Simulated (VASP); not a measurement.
Wanted: the native input for a VASP 6.6.1 run.

```yaml
Task: relaxation of cell and atoms
Functional: LDA
Potentials_or_basis: VASP PAW LDA potentials, release 64 (Pt)
Cutoff: 500 eV
k_mesh: 19 × 19 × 19
Occupations: fermi-dirac, width 0.1 eV
Spin: no spin polarisation
Dipole_correction: no
Further_INCAR_settings: ALGO = Normal; EDIFF = 1e-07; IBRION = 2; EDIFFG = -0.005; NSW = 60; ISIF = 3
```

The structure of Pt lies in POSCAR:

```
Pt
1.0
    0.0000000000      1.9613408845      1.9613408845
    1.9613408845      0.0000000000      1.9613408845
    1.9613408845      1.9613408845      0.0000000000
Pt
1
Direct
    0.0000000000      0.0000000000      0.0000000000
```

The input as run:

INCAR

```
PREC = Accurate
ENCUT = 500
EDIFF = 1E-7
ISMEAR = -1
SIGMA = 0.1
LREAL = False
LASPH = True
NELM = 120
ALGO = Normal
ISIF = 3
LWAVE = False
LCHARG = False
GGA = CA
IBRION = 2
NSW = 60
EDIFFG = -0.005
GGA_COMPAT = False
NELMIN = 4
```

KPOINTS

```
Automatic mesh
0
Gamma
  19 19 19
```

Potentials or basis: VASP PAW LDA potentials, release 64 (Pt).

The run is started by

```sh
$ cat potpaw_LDA.64/Pt/POTCAR > POTCAR
$ mpirun -np 1 vasp_std > vasp.out
```

It gave:

* Relaxed volume: 14.81 Å³/atom
* Relaxed cell: a = 2.757 Å, b = 2.757 Å, c = 2.757 Å, α = 60.00°, β = 60.00°, γ = 60.00°
* Space group after relaxing (to 0.1 Å): Fm-3m (No. 225)
* Energy gained by relaxing: 4.7 meV/atom
* Ionic steps: 4
* Pressure after relaxing: 0.0 GPa
* Band gap on the k mesh: zero (bands 5 and 6 overlap by 2.27 eV)

Caveat: spin-orbit coupling is left out, which moves the levels of the heavy elements.

It took 70 s on 1 thread of Intel Xeon 8481C, with other jobs on the host, peak memory 0.15 GiB.
